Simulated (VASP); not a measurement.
Hf4Ta: relaxation of cell and atoms with PBE

Hf4Ta:

```
Hf Ta
1.0
     3.01942    0.00000    0.00000
     0.00000    6.01715    0.00000
     0.00000    0.00000    6.92584
Hf Ta
4 1
Direct
  0.00000 0.25343 0.22067
  0.00000 0.25343 0.77933
  0.00000 0.74657 0.77933
  0.00000 0.74657 0.22067
  0.50000 0.50000 0.50000
```

The cell was generated, and may not be a known phase.

```json
{
  "Program": "VASP 6.6.1",
  "Task": "relaxation of cell and atoms",
  "Functional": "PBE",
  "Potentials or basis": "VASP PAW PBE potentials, release 64 (Hf_pv, Ta_pv)",
  "Cutoff": "500 eV",
  "k mesh": "12 × 6 × 6",
  "Occupations": "gaussian, width 0.1 eV",
  "Spin": "no spin polarisation",
  "Dipole correction": "no",
  "Further INCAR settings": "ALGO = Normal; EDIFF = 1e-07; IBRION = 2; EDIFFG = -0.01; NSW = 100; ISIF = 3"
}
```

The relaxed volume is 25.05 Å³/atom, the relaxed cell is a = 3.002 Å, b = 6.017 Å, c = 6.935 Å, α = 90.00°, β = 90.00°, γ = 90.00° and the space group after relaxing (to 0.1 Å) is Pmmm (No. 47). The energy gained by relaxing is 0.5 meV/atom, the ionic steps are 6 and the pressure after relaxing is 0.0 GPa. The largest force after relaxing is 0.004 eV/Å and the band gap on the k mesh is zero (an odd number of electrons rules out a gap without spin polarisation).

Forces in eV/Å, atoms in the order of the input:
```
Hf   0.000 -0.004 -0.001
Hf   0.000 -0.004  0.001
Hf   0.000  0.004  0.001
Hf   0.000  0.004 -0.001
Ta   0.000  0.000  0.000
```

The path:
```csv
step,energy change (eV),largest force (eV/Å),pressure (GPa),volume (Å³)
1,0.0000,0.0423,-0.34,125.83
2,-0.0018,0.0681,0.37,124.86
3,-0.0021,0.0610,0.17,125.12
4,-0.0025,0.0035,-0.08,125.37
5,-0.0026,0.0143,-0.03,125.32
6,-0.0026,0.0045,-0.01,125.25
```

Final structure:
```cif
data_structure
_symmetry_space_group_name_H-M 'P 1'
_symmetry_Int_Tables_number 1
_cell_length_a 3.0016
_cell_length_b 6.0172
_cell_length_c 6.9349
_cell_angle_alpha 90.000
_cell_angle_beta 90.000
_cell_angle_gamma 90.000
_cell_volume 125.25
loop_
_atom_site_label
_atom_site_type_symbol
_atom_site_fract_x
_atom_site_fract_y
_atom_site_fract_z
_atom_site_occupancy
Hf1 Hf 0.00000 0.25266 0.22046 1
Hf2 Hf 0.00000 0.25266 0.77954 1
Hf3 Hf 0.00000 0.74734 0.77954 1
Hf4 Hf 0.00000 0.74734 0.22046 1
Ta1 Ta 0.50000 0.50000 0.50000 1
```

Levels at points of the mesh, in eV from the Fermi level:
```csv
k point,band 23,band 24,band 25,band 26,band 27,band 28
"(0.00, 0.00, 0.00)",-1.25,-0.78,-0.53,-0.24,0.97,1.02
"(0.50, 0.00, 0.00)",-0.75,-0.69,-0.61,-0.23,0.13,0.97
"(0.00, 0.50, 0.00)",-1.20,-0.71,0.01,0.09,0.30,1.19
"(0.50, 0.50, 0.00)",-1.09,-0.46,-0.06,0.34,0.51,0.91
"(0.00, 0.00, 0.50)",-1.11,-0.96,-0.70,0.47,0.75,0.86
"(0.50, 0.00, 0.50)",-1.58,-0.88,0.48,0.57,0.75,1.10
"(0.00, 0.50, 0.50)",-0.75,-0.41,0.01,0.14,0.64,0.65
"(0.50, 0.50, 0.50)",-0.58,-0.51,-0.49,-0.39,-0.16,0.55
```

Run time: 44 min on 1 thread of Oxide Virtual Turin-like Processor, on a shared host, peak memory 0.46 GiB.

Caveat: spin-orbit coupling is left out, which moves the levels of the heavy elements.
